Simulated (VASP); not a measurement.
A run of VASP 6.6.1:

File INCAR:

```
PREC = Accurate
ENCUT = 600
EDIFF = 1E-6
ISMEAR = -1
SIGMA = 0.01
LREAL = F
LASPH = T
NELM = 120
ALGO = Normal
ISIF = 2
LWAVE = F
LCHARG = F
GGA = PE
NBANDS = 34
GGA_COMPAT = F
```

File KPOINTS:

```
regular mesh
0
Gamma
  7 7 5
```

The input POSCAR:

```
SiO2
1.0
    5.0208190287      0.0000000000      0.0000000000
   -2.5104095144      4.3481568267      0.0000000000
    0.0000000000      0.0000000000      5.5092742089
Si O
3 6
Direct
    0.0000000003      0.4764746701      0.3333333300
    0.5235253400      0.5235253398     -0.0000000001
    0.4764746701     -0.0000000001      0.6666666701
    0.1585800905      0.7441371901      0.5388505000
    0.5855571005      0.8414199100      0.8721838300
    0.2558628102      0.4144428999      0.2055171699
    0.4144429003      0.2558628100      0.7944828301
    0.8414199100      0.5855570996      0.1278161698
    0.7441371900      0.1585800897      0.4611495000
```

Potentials or basis: VASP PAW PBE potentials, release 64 (Si, O).

The run is started by

```console
$ cat potpaw_PBE.64/Si/POTCAR potpaw_PBE.64/O/POTCAR > POTCAR
$ mpirun -np 1 vasp_std > vasp.out
```

Hardware: 1 thread of Intel(R) Xeon(R) Processor (Emerald Rapids), on a shared host.

Task: How long does it take, and how much memory?

Result: It took 2.4 min on 1 thread of Intel(R) Xeon(R) Processor (Emerald Rapids), with other jobs on the host, peak memory 0.31 GiB. Counts: scf iterations 14, k points 32.
